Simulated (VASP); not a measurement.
# LiF: single point with PBE

LiF:

```
Li F
1.0
     6.61684    0.00000    0.00000
     0.00000    6.61684    0.00000
     0.00000    0.00000    4.04670
Li F
8 8
Direct
  0.64627 0.85373 0.99978
  0.64627 0.14627 0.49978
  0.35373 0.85373 0.49978
  0.35373 0.14627 0.99978
  0.14627 0.35373 0.50022
  0.85373 0.64627 0.50022
  0.14627 0.64627 0.00022
  0.85373 0.35373 0.00022
  0.65018 0.84982 0.49996
  0.34982 0.15018 0.49996
  0.65018 0.15018 0.99996
  0.34982 0.84982 0.99996
  0.15018 0.34982 0.00004
  0.15018 0.65018 0.50004
  0.84982 0.34982 0.50004
  0.84982 0.65018 0.00004
```

The cell was generated, and may not be a known phase.

```
Program                : VASP 6.6.1
Task                   : single point
Functional             : PBE
Potentials or basis    : VASP PAW PBE potentials, release 64 (Li_sv, F)
Cutoff                 : 520 eV
k mesh                 : 4 × 4 × 4
Occupations            : gaussian, width 0.1 eV
Spin                   : no spin polarisation
Dipole correction      : no
Further INCAR settings : LREAL = Auto; ALGO = Normal; EDIFF = 1e-06; NBANDS = 54
```

The largest force is 0.005 eV/Å and the band gap on the k mesh is 6.89 eV.

Forces in eV/Å, atoms in the order of the input:
```
Li   0.003 -0.003  0.002
Li   0.003  0.003  0.002
Li  -0.003 -0.003  0.002
Li  -0.003  0.003  0.002
Li   0.003 -0.003 -0.002
Li  -0.003  0.003 -0.002
Li   0.003  0.003 -0.002
Li  -0.003 -0.003 -0.002
F    0.003 -0.003  0.000
F   -0.003  0.003  0.000
F    0.003  0.003  0.000
F   -0.003 -0.003  0.000
F    0.003 -0.003  0.000
F    0.003  0.003  0.000
F   -0.003 -0.003  0.000
F   -0.003  0.003  0.000
```

Levels at points of the mesh, in eV from the valence-band top:
```tsv
k point	band 38	band 39	band 40	band 41	band 42	band 43
(0.00, 0.00, 0.00)	-0.27	-0.27	0.00	6.89	8.85	11.06
(0.50, 0.00, 0.00)	-0.38	-0.23	-0.23	7.72	7.72	11.36
(0.50, 0.50, 0.00)	-0.35	-0.25	-0.25	7.90	7.90	10.18
(0.00, 0.00, 0.50)	-0.17	-0.17	-0.17	9.32	9.32	10.30
(0.50, 0.00, 0.50)	-0.15	-0.15	-0.15	9.50	9.50	9.50
(0.50, 0.50, 0.50)	-0.14	-0.14	-0.14	9.36	9.36	9.36
```

Run time: 2.3 min on 1 thread of Intel(R) Xeon(R) 6975P-C (Granite Rapids), with other jobs on the host, peak memory 0.3 GiB.

 A k mesh can miss the band edges.
